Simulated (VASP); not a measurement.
Wanted: the native input for a VASP 6.6.1 run.

```
Task                    : single point
Functional              : PBE
Potentials or basis     : VASP PAW PBE potentials, release 64 (I)
Cutoff                  : 520 eV
k mesh                  : 6 × 6 × 4
Occupations             : gaussian, width 0.05 eV
Spin                    : non-collinear spin, zero start, spin-orbit coupling
Starting moments        : [[0.0, 0.0, 0.0], [0.0, 0.0, 0.0], [0.0, 0.0, 0.0], [0.0, 0.0, 0.0]] μB
Dipole correction       : no
k mesh for the DOS      : 9 × 9 × 6
Occupations for the DOS : tetrahedron
Further INCAR settings  : ALGO = Normal; EDIFF = 1e-06
```

I:

```
I
1.0
     4.55814   -2.28689    0.00000
     4.55814    2.28689    0.00000
     0.00000    0.00000    9.94223
I
4
Direct
  0.84059 0.15941 0.12253
  0.15941 0.84059 0.87747
  0.34059 0.65941 0.37747
  0.65941 0.34059 0.62253
```

These files were run (other wordings do the same):

POSCAR

```
I
1.0
    4.5581365897     -2.2868923674      0.0000000000
    4.5581365897      2.2868923674      0.0000000000
    0.0000000000      0.0000000000      9.9422256737
I
4
Direct
    0.8405887561      0.1594112439      0.1225295406
    0.1594112439      0.8405887561      0.8774704594
    0.3405887561      0.6594112439      0.3774704594
    0.6594112439      0.3405887561      0.6225295406
```

INCAR.step1

```
  ALGO = Normal
  EDIFF = 1E-6
  ENCUT = 520
  GGA = PE
  GGA_COMPAT = F
  ISIF = 2
  ISMEAR = 0
  KPAR = 4
  LASPH = T
  LCHARG = T
  LNONCOLLINEAR = T
  LORBMOM = T
  LREAL = F
  LSORBIT = T
  LWAVE = F
  MAGMOM = 0 0 0 0 0 0 0 0 0 0 0 0
  NBANDS = 42
  NELM = 150
  PREC = Accurate
  SIGMA = 0.05
```

KPOINTS.step1

```
k-points
0
Gamma
  6 6 4
```

INCAR.step2

```
  ALGO = Normal
  EDIFF = 1E-6
  ENCUT = 520
  GGA = PE
  GGA_COMPAT = F
  ICHARG = 11
  ISIF = 2
  ISMEAR = -5
  KPAR = 4
  LASPH = T
  LCHARG = F
  LNONCOLLINEAR = T
  LORBIT = 10
  LORBMOM = T
  LREAL = F
  LSORBIT = T
  LWAVE = F
  MAGMOM = 0 0 0 0 0 0 0 0 0 0 0 0
  NEDOS = 1001
  NELM = 150
  PREC = Accurate
  SIGMA = 0.05
```

KPOINTS.step2

```
k-points
0
Gamma
  9 9 6
```

Potentials or basis: VASP PAW PBE potentials, release 64 (I).

Command:

```bash
$ cat potpaw_PBE.64/I/POTCAR > POTCAR
$ cp INCAR.step1 INCAR
$ cp KPOINTS.step1 KPOINTS
$ mpirun -np 4 vasp_ncl > vasp.out
$ cp INCAR.step2 INCAR
$ cp KPOINTS.step2 KPOINTS
$ mpirun -np 4 vasp_ncl > vasp.out
```

It gave:

The net moment is 0.00 μB per cell and the valence electrons inside the program's atomic spheres are I 4.20.

It took 17 min on 4 MPI ranks on AMD EPYC 7R43 64-Core Processor (Zen 3), on a shared host, peak memory 1.4 GiB a rank.
